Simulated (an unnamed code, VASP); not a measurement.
**B in VASP and in the unnamed code**

```
CELL_PARAMETERS angstrom
-4.60148 4.78029 0.79056
4.78029 -4.60148 0.79056
2.04737 2.04737 -0.46308
ATOMIC_POSITIONS crystal
B 0.08899 0.91101 0.00000
B 0.66101 0.33899 0.50000
```

Alike in both runs: task single point; functional BLYP; k mesh 22 × 22 × 12; occupations fermi-dirac, width 0.1 eV; no spin polarisation.

|  | VASP | unnamed code |
| --- | --- | --- |
| version | VASP 6.6.1 | unnamed code |
| potentials or method | VASP PAW PBE potentials, release 64 (B) | plane waves (420 eV) with PAW, scalar-relativistic |
| plane-wave cutoff (eV) | 520 | 420 |
| valence electrons in the cell | 6 | 6 |

The unnamed code gave:

```
pressure (GPa)                                                : 0.0
traceless stress, the component that is largest in VASP (GPa) : -0.31
```

Which values does VASP return?

Pressure (GPa): -0.1; traceless stress, the component that is largest in VASP (GPa): -0.27.

VASP's potentials were made for PBE, not for BLYP. The unnamed code's warnings: structure snapped to symmetry.

Run times:

|  | VASP | unnamed code |
| --- | --- | --- |
| wall time | not given | 12 s |
| run on | 1 core | 2 threads |
| processor | Intel Xeon 8259CL | Arm Neoverse V1 |
| launch command | `mpirun -np 1 vasp_std > vasp.out` | not recorded |

Each time is that of a single run on a shared host, so it is rough. A time includes anything else that the run computed. The unnamed code was a development build. These times show the scale of the cost.
